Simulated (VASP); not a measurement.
# Sb (Im-3m) in VASP: a series of runs

Sb is run at these levels: PBEsol; tasks: single point, relaxation of cell and atoms.

All numbers are computed with VASP 6.6.1; they aren't measurements. Logs are shortened: lines on timing, memory, paths and dates and some standing lists are left out, and cuts for length are marked.

### Step 1. The cell of the first run

It takes space group Im-3m (No. 229, cubic). The conventional cell has a = 2.856 Å, b = 2.856 Å, c = 2.856 Å, α = 90.00°, β = 90.00°, γ = 90.00°. Sb (site symmetry m-3m) has 14 Sb at 2.47 to 2.86 Å within 3.3 Å.

### Step 2. Single point, PBEsol

The input, INCAR:

```
ALGO = Normal
EDIFF = 1E-6
ENCUT = 520
GGA = PS
ISIF = 2
ISMEAR = 0
LASPH = T
LCHARG = T
LELF = T
LREAL = F
LVHAR = T
LWAVE = F
NBANDS = 8
NELM = 60
PREC = Accurate
SIGMA = 0.1
```

The input, KPOINTS:

```
k-points
0
Gamma
  8 8 8
```

The input, POSCAR:

```
Sb
1.0
   -1.4280883106      1.4280883106      1.4280883106
    1.4280883106     -1.4280883106      1.4280883106
    1.4280883106      1.4280883106     -1.4280883106
Sb
1
Direct
    0.0000000000      0.0000000000      0.0000000000
```

Potentials or basis: VASP PAW PBE potentials, release 64 (Sb).

The run is started by

```bash
cat potpaw_PBE.64/Sb/POTCAR > POTCAR
mpirun -np 1 vasp_std > vasp.out
```

OUTCAR:

```text
EDIFF = 1E-6
   ENCUT = 520
   GGA = PS
   ISIF = 2
   ISMEAR = 0
   LASPH = T
   LREAL = F
   NELM = 60
   PREC = Accurate

 ion  position               nearest neighbor table
   1  0.000  0.000  0.000-

  LATTYP: Found a body centered cubic cell.
 ALAT       =     2.8561766212

  Lattice vectors:

 A1 = (  -1.4280883106,   1.4280883106,   1.4280883106)
 A2 = (   1.4280883106,  -1.4280883106,   1.4280883106)
 A3 = (   1.4280883106,   1.4280883106,  -1.4280883106)

Analysis of symmetry for initial positions (statically):
=====================================================================
 Subroutine PRICEL returns:
 Original cell was already a primitive cell.

 Routine SETGRP: Setting up the symmetry group for a
 body centered cubic supercell.

 Subroutine GETGRP returns: Found 48 space group operations
[... 9 lines left out ...]

 Routine SETGRP: Setting up the symmetry group for a
 body centered cubic supercell.

 Subroutine GETGRP returns: Found 48 space group operations
[... 11 lines left out ...]
                                     Primitive cell

  volume of cell :      11.6500

  direct lattice vectors                    reciprocal lattice vectors
    -1.428088311  1.428088311  1.428088311     0.000000000  0.350118404  0.350118404
     1.428088311 -1.428088311  1.428088311     0.350118404  0.000000000  0.350118404
     1.428088311  1.428088311 -1.428088311     0.350118404  0.350118404  0.000000000

  length of vectors
     2.473521512  2.473521512  2.473521512     0.495142195  0.495142195  0.495142195

  position of ions in fractional coordinates (direct lattice)
     0.000000000  0.000000000  0.000000000

  ion indices of the primitive-cell ions
   primitive index   ion index
                 1           1

----------------------------------------------------------------------------------------

 KPOINTS: k-points

Automatic generation of k-mesh.
 Grid dimensions read from file:
 generate k-points for:    8    8    8

 Generating k-lattice:

  Cartesian coordinates                     Fractional coordinates (reciprocal lattice)
     0.000000000  0.043764800  0.043764800     0.125000000  0.000000000  0.000000000
     0.043764800  0.000000000  0.043764800     0.000000000  0.125000000  0.000000000
     0.043764800  0.043764800  0.000000000     0.000000000  0.000000000  0.125000000

  Length of vectors
     0.061892774  0.061892774  0.061892774

  Shift w.r.t. Gamma in fractional coordinates (k-lattice)
     0.000000000  0.000000000  0.000000000

 Subroutine IBZKPT returns following result:
 ===========================================

 Found     29 irreducible k-points:

 Following reciprocal coordinates:
            Coordinates               Weight
  0.000000  0.000000  0.000000      1.000000
  0.125000  0.000000  0.000000     12.000000
  0.250000  0.000000  0.000000     12.000000
  0.375000  0.000000  0.000000     12.000000
  0.500000  0.000000  0.000000      6.000000
  0.125000  0.125000  0.000000     24.000000
[... 16 lines left out ...]
 -0.250000  0.250000  0.250000      6.000000
 -0.375000  0.375000  0.250000     24.000000
 [... further k-points ...]
   k-points           NKPTS =     29   k-points in BZ     NKDIM =     29   number of bands    NBANDS=      8
   number of dos      NEDOS =    301   number of ions     NIONS =      1
   total plane-waves  NPLWV =   5832
   dimension x,y,z NGX =    18 NGY =   18 NGZ =   18
   dimension x,y,z NGXF=    36 NGYF=   36 NGZF=   36
   ions per type =               1
   NGX,Y,Z   is equivalent  to a cutoff of  12.10, 12.10, 12.10 a.u.
   NGXF,Y,Z  is equivalent  to a cutoff of  24.20, 24.20, 24.20 a.u.
 SYSTEM =  unknown system
   PREC   = accura    normal or accurate (medium, high low for compatibility)
   ISTART =      0    job   : 0-new  1-cont  2-samecut
   ICHARG =      2    charge: 1-file 2-atom 10-const
   ISPIN  =      1    spin polarized calculation?
   LNONCOLLINEAR =      F non collinear calculations
   LSORBIT =      F    spin-orbit coupling
   LASPH  =      T    aspherical Exc in radial PAW
   ENCUT  =  520.0 eV  38.22 Ry    6.18 a.u.   4.60  4.60  4.60*2*pi/ulx,y,z
   NELM   =     60;   NELMIN=  2; NELMDL= -5     # of ELM steps
   EDIFF  = 0.1E-05   stopping-criterion for ELM
   LREAL  =      F    real-space projection
   EDIFFG = 0.1E-04   stopping-criterion for IOM
   NSW    =      0    number of steps for IOM
   IBRION =     -1    ionic relax: 0-MD 1-quasi-New 2-CG
   NFREE  =      0    steps in history (QN), initial steepest desc. (CG)
   ISIF   =      2    stress and relaxation
   ISYM   =      2    0-nonsym 1-usesym 2-fastsym
   POTIM  = 0.5000    time-step for ionic-motion
   TEBEG  =    0.0;   TEEND  =   0.0 temperature during run
   PSTRESS=    0.0 pullay stress
   NELECT =       5.0000    total number of electrons
   NUPDOWN=      -1.0000    fix difference up-down
   EMIN   =  10.00;   EMAX   =-10.00  energy-range for DOS
   EFERMI =   0.00;   METHOD = LEGACY
   ISMEAR =     0;   SIGMA  =   0.10  broadening in eV -4-tet -1-fermi 0-gaus
   EFERMI_NEDOS =   21; number of points for ismear=-14 and -15
   IALGO  =     38    algorithm
   IMIX   =      4    mixing-type and parameters
     AMIX     =   0.40;   BMIX     =  1.00
     AMIX_MAG =   1.60;   BMIX_MAG =  1.00
  volume/ion in A,a.u.               =      11.65        78.62
  Fermi-wavevector in a.u.,A,eV,Ry     =   1.234875  2.333576 20.747755  1.524917
  Thomas-Fermi vector in A             =   2.369548
   LORBIT       =      0    0 simple, 1 ext, 2 COOP (PROOUT), +10 PAW based schemes
   GGA     = PS    functional components
   LHFCALC =     F    Hartree Fock is set to
   AEXX    =    0.0000 exact exchange contribution
   IVDW    =     0    specifies the selected vdW correction
   LEPSILON=     F    determine dielectric tensor
   LRPA    =     F    only Hartree local field effects (RPA)
 non-spin polarized calculation
 Gauss-broadening in eV      SIGMA  =   0.10
  energy-cutoff  :      520.00
  volume of cell :       11.65
 maximum number of plane-waves:       325
   NGX =  9   NGY =  9   NGZ =  9

 number of electron       5.0000001 magnetization

 Free energy of the ion-electron system (eV)
  ---------------------------------------------------
  ext. energy  EPLUGINS =         0.00000000
  ---------------------------------------------------
  free energy    TOTEN  =         3.21084411 eV

  energy without entropy =        3.21649207  energy(sigma->0) =        3.21366809

 E-fermi :  25.2307     XC(G=0): -14.3523

 val. band max:       24.5789523076   @ k =   0.2500   0.1250   0.1250
 cond. band min:      25.2411572195   @ k =   0.2500   0.0000   0.0000
 fundamental gap:      0.6622049119
 Fermi energy:        25.2307112668

 k-point     1 :       0.0000    0.0000    0.0000
  band No.  band energies     occupation
      1       1.4860      2.00000
      2      35.3010      0.00000
      3      35.3010      0.00000
      4      35.3010      0.00000
      5      39.1199      0.00000
      6      39.1199      0.00000
      7      39.1199      0.00000
      8      40.0750      0.00000

 k-point     2 :       0.1250    0.0000    0.0000
  band No.  band energies     occupation
      1       2.1443      2.00000
      2      31.8666      0.00000
      3      34.3864      0.00000
      4      34.7483      0.00000
      5      36.2669      0.00000
      6      37.2625      0.00000
      7      38.6812      0.00000
      8      40.6562      0.00000

 k-point     3 :       0.2500    0.0000    0.0000
  band No.  band energies     occupation
      1       4.1423      2.00000
      2      25.2412      0.88256
      3      31.8083      0.00000
      4      32.6776      0.00000
      5      34.0403      0.00000
      6      36.1787      0.00000
      7      40.3276      0.00000
      8      41.3861      0.00000

 k-point     4 :       0.3750    0.0000    0.0000
  band No.  band energies     occupation
      1       7.5091      2.00000
      2      18.4412      2.00000
      3      29.7765      0.00000
      4      29.8934      0.00000
      5      33.6286      0.00000
      6      35.8736      0.00000
      7      42.2294      0.00000
      8      42.9984      0.00000

 k-point     5 :       0.5000    0.0000    0.0000
  band No.  band energies     occupation
      1      11.5058      2.00000
      2      13.2116      2.00000
      3      28.8473      0.00000
      4      29.0510      0.00000
      5      33.4990      0.00000
      6      35.8486      0.00000
      7      43.0349      0.00000
      8      44.2390      0.00000

 k-point     6 :       0.1250    0.1250    0.0000
  band No.  band energies     occupation
      1       3.4739      2.00000
      2      28.8722      0.00000
      3      29.2244      0.00000
      4      33.0054      0.00000
      5      35.5190      0.00000
      6      37.9764      0.00000
      7      39.5859      0.00000
      8      40.9886      0.00000

 k-point     7 :       0.2500    0.1250    0.0000
  band No.  band energies     occupation
      1       6.1684      2.00000
      2      22.1794      2.00000
      3      26.6642      0.00000
      4      30.5098      0.00000
      5      35.1898      0.00000
      6      38.6855      0.00000
      7      39.6481      0.00000
      8      44.2922      0.00000
[... 133 lines left out ...]
 k-point    20 :      -0.3750    0.5000    0.1250
  band No.  band energies     occupation
      1      11.5527      2.00000
      2      16.9737      2.00000
      3      21.8413      2.00000
      4      30.6785      0.00000
      5      34.4114      0.00000
      6      36.1799      0.00000
      7      40.0772      0.00000
      8      42.6467      0.00000

 k-point    21 :      -0.3750   -0.3750    0.1250
  band No.  band energies     occupation
      1      16.0770      2.00000
      2      16.0770      2.00000
      3      16.5164      2.00000
      4      33.5558      0.00000
      5      33.9494      0.00000
      6      33.9494      0.00000
      7      38.5809      0.00000
      8      46.4582      0.00000

 k-point    22 :       0.2500    0.2500    0.2500
  band No.  band energies     occupation
      1      17.3738      2.00000
      2      17.7030      2.00000
      3      17.7030      2.00000
      4      17.7030      2.00000
      5      45.2575      0.00000
      6      45.2575      0.00000
      7      45.3904      0.00000
      8      45.3904      0.00000

 k-point    23 :      -0.2500    0.2500    0.2500
  band No.  band energies     occupation
      1       6.8187      2.00000
      2      26.3760      0.00000
      3      26.3760      0.00000
      4      28.4174      0.00000
      5      28.7150      0.00000
      6      40.2499      0.00000
      7      42.5162      0.00000
      8      42.5162      0.00000

 k-point    24 :      -0.3750    0.3750    0.2500
  band No.  band energies     occupation
      1      10.1758      2.00000
      2      20.6337      2.00000
      3      24.0143      2.00000
      4      27.4039      0.00000
      5      30.4994      0.00000
      6      38.7842      0.00000
      7      39.7878      0.00000
      8      42.8890      0.00000

 [... further k-points ...]
[... 5 lines left out ...]
  --------------------------------------------------------------------------------------
  -------------------------------------------------------------------------------------
  Total       26.3697854     26.3697854     26.3697854      0.0000000     -0.0000000     -0.0000000
  in kB     3626.5360091   3626.5360091   3626.5360091      0.0000000     -0.0000000     -0.0000000
  external PRESSURE =    3626.5360091 kB  Pullay stress =       0.0000000 kB

 VOLUME and BASIS-vectors are now :
 -----------------------------------------------------------------------------
  energy-cutoff  :      520.00
  volume of cell :       11.65
      direct lattice vectors                 reciprocal lattice vectors
    -1.428088311  1.428088311  1.428088311     0.000000000  0.350118404  0.350118404
     1.428088311 -1.428088311  1.428088311     0.350118404  0.000000000  0.350118404
     1.428088311  1.428088311 -1.428088311     0.350118404  0.350118404  0.000000000

 POSITION                                       TOTAL-FORCE (eV/Angst)
 -----------------------------------------------------------------------------------
      0.00000      0.00000      0.00000         0.000000     -0.000000      0.000000
 -----------------------------------------------------------------------------------
    total drift:                               -0.000000      0.000000      0.000000

  FREE ENERGIE OF THE ION-ELECTRON SYSTEM (eV)
  ---------------------------------------------------
  free  energy   TOTEN  =         3.2108441147 eV

  energy  without entropy=        3.2164920746  energy(sigma->0) =        3.21366809
```

It took 3.3 s on 1 thread of AMD EPYC 7R13 (Zen 3), shared host; peak memory 0.08 GiB.

What came out:

| Quantity | Value |
| --- | --- |
| Free energy | 3.2108 eV |
| Pressure | 362.7 GPa |

Caveat: the k points lie up to 0.39 Å⁻¹ apart; the PAW data sets were made with another functional, which shifts forces and pressure a little; spin-orbit coupling is left out, which moves the levels of the heavy elements.

### Step 3. Single point, PBEsol

This run uses another cell than the first one, of 26.09 Å³/atom, 2.239 times its volume.

The input, INCAR:

```
SYSTEM = Sb
PREC     = Accurate       ! precision mode
ENCUT    = 520            ! plane-wave cutoff, eV
EDIFF    = 1E-6           ! SCF threshold, eV
ISMEAR   = 0              ! smearing method
SIGMA    = 0.1            ! smearing width, eV
LREAL    = .FALSE.        ! projectors in reciprocal space
LASPH    = .TRUE.         ! aspherical terms in the spheres
NELM     = 60             ! most SCF steps
ALGO     = Normal         ! electronic algorithm
ISIF     = 2              ! what is computed and relaxed
LWAVE    = .FALSE.        ! write WAVECAR
LCHARG   = .FALSE.        ! write CHGCAR
GGA      = PS             ! functional
NBANDS   = 8              ! bands
```

The input, KPOINTS:

```
Automatic mesh
0
G
  10 10 10
  0 0 0
```

The input, POSCAR:

```
Sb
1.0
   -1.8682937338      1.8682937338      1.8682937338
    1.8682937338     -1.8682937338      1.8682937338
    1.8682937338      1.8682937338     -1.8682937338
Sb
1
Direct
    0.0000000000      0.0000000000      0.0000000000
```

Potentials or basis: VASP PAW PBE potentials, release 64 (Sb).

The run is started by

```bash
cat potpaw_PBE.64/Sb/POTCAR > POTCAR
mpirun -np 1 vasp_std > vasp.out
```

OUTCAR:

```text
SYSTEM = Sb
   PREC = Accurate
   ENCUT = 520
   EDIFF = 1E-6
   ISMEAR = 0
   LREAL = .FALSE.
   LASPH = .TRUE.
   NELM = 60
   ISIF = 2
   GGA = PS

 ion  position               nearest neighbor table
   1  0.000  0.000  0.000-

  LATTYP: Found a body centered cubic cell.
 ALAT       =     3.7365874676

  Lattice vectors:

 A1 = (  -1.8682937338,   1.8682937338,   1.8682937338)
 A2 = (   1.8682937338,  -1.8682937338,   1.8682937338)
 A3 = (   1.8682937338,   1.8682937338,  -1.8682937338)

Analysis of symmetry for initial positions (statically):
=====================================================================
 Subroutine PRICEL returns:
 Original cell was already a primitive cell.

 Routine SETGRP: Setting up the symmetry group for a
 body centered cubic supercell.

 Subroutine GETGRP returns: Found 48 space group operations
 (whereof 48 operations were pure point group operations)
 out of a pool of 48 trial point group operations.

The static configuration has the point symmetry O_h .

Analysis of symmetry for dynamics (positions and initial velocities):
=====================================================================
 Subroutine PRICEL returns:
 Original cell was already a primitive cell.

 Routine SETGRP: Setting up the symmetry group for a
 body centered cubic supercell.

 Subroutine GETGRP returns: Found 48 space group operations
 (whereof 48 operations were pure point group operations)
 out of a pool of 48 trial point group operations.

The dynamic configuration has the point symmetry O_h .

 Subroutine INISYM returns: Found 48 space group operations
 (whereof 48 operations are pure point group operations),
 and found     1 'primitive' translations

----------------------------------------------------------------------------------------

                                     Primitive cell

[... 108 lines left out ...]
     AMIX_MAG =   1.60;   BMIX_MAG =  1.00
  volume/ion in A,a.u.               =      26.09       176.03
  Fermi-wavevector in a.u.,A,eV,Ry     =   0.943915  1.783741 12.122465  0.890976
  Thomas-Fermi vector in A             =   2.071669
   LORBIT       =      0    0 simple, 1 ext, 2 COOP (PROOUT), +10 PAW based schemes
   GGA     = PS    functional components
   LHFCALC =     F    Hartree Fock is set to
   AEXX    =    0.0000 exact exchange contribution
   IVDW    =     0    specifies the selected vdW correction
   LEPSILON=     F    determine dielectric tensor
   LRPA    =     F    only Hartree local field effects (RPA)
 non-spin polarized calculation
 Gauss-broadening in eV      SIGMA  =   0.10
  energy-cutoff  :      520.00
  volume of cell :       26.09
 maximum number of plane-waves:       713
   NGX = 13   NGY = 13   NGZ = 13

 number of electron       4.9999999 magnetization

 Free energy of the ion-electron system (eV)
  ---------------------------------------------------
  ext. energy  EPLUGINS =         0.00000000
  ---------------------------------------------------
  free energy    TOTEN  =        -4.37345983 eV

  energy without entropy =       -4.36718789  energy(sigma->0) =       -4.37032386

 E-fermi :   8.7105     XC(G=0): -10.4665

 val. band max:        8.7102433641   @ k =   0.3000   0.1000   0.1000
 cond. band min:       8.7462873878   @ k =   0.5000   0.5000   0.3000
 fundamental gap:      0.0360440238
 Fermi energy:         8.7105401834

 k-point     1 :       0.0000    0.0000    0.0000
  band No.  band energies     occupation
      1      -4.3828      2.00000
      2      14.4630      0.00000
      3      14.4630      0.00000
      4      14.4630      0.00000
      5      19.4496      0.00000
      6      19.4496      0.00000
      7      19.4496      0.00000
      8      20.5507      0.00000
[... 243 lines left out ...]
 k-point    24 :      -0.3000    0.3000    0.1000
  band No.  band energies     occupation
      1      -2.2609      2.00000
      2       7.0772      2.00000
      3      10.7660      0.00000
      4      12.1427      0.00000
      5      16.4225      0.00000
      6      17.3623      0.00000
      7      18.5612      0.00000
      8      23.8353      0.00000

 [... further k-points ...]

------------------------ aborting loop because EDIFF is reached ----------------------------------------

  FORCE on cell =-STRESS in cart. coord.  units (eV):
  Direction    XX          YY          ZZ          XY          YZ          ZX
  --------------------------------------------------------------------------------------
  -------------------------------------------------------------------------------------
  Total        0.0546686      0.0546686      0.0546686      0.0000000      0.0000000     -0.0000000
  in kB        3.3577838      3.3577838      3.3577838      0.0000000      0.0000000     -0.0000000
  external PRESSURE =       3.3577838 kB  Pullay stress =       0.0000000 kB

 VOLUME and BASIS-vectors are now :
 -----------------------------------------------------------------------------
  energy-cutoff  :      520.00
  volume of cell :       26.09
      direct lattice vectors                 reciprocal lattice vectors
    -1.868293734  1.868293734  1.868293734     0.000000000  0.267623870  0.267623870
     1.868293734 -1.868293734  1.868293734     0.267623870  0.000000000  0.267623870
     1.868293734  1.868293734 -1.868293734     0.267623870  0.267623870  0.000000000

 POSITION                                       TOTAL-FORCE (eV/Angst)
 -----------------------------------------------------------------------------------
      0.00000      0.00000      0.00000         0.000000     -0.000000      0.000000
 -----------------------------------------------------------------------------------
    total drift:                                0.000000     -0.000000     -0.000000

  FREE ENERGIE OF THE ION-ELECTRON SYSTEM (eV)
  ---------------------------------------------------
  free  energy   TOTEN  =        -4.3734598291 eV

  energy  without entropy=       -4.3671878929  energy(sigma->0) =       -4.37032386
```

It took 5 s on 1 thread of AMD EPYC 7R13 (Zen 3), shared host; peak memory 0.11 GiB.

Results:

- Free energy: -4.3735 eV
- Pressure: 0.3 GPa

Caveat: the PAW data sets were made with another functional, which shifts forces and pressure a little; spin-orbit coupling is left out, which moves the levels of the heavy elements.

(Part 1 of 2 ends here.)
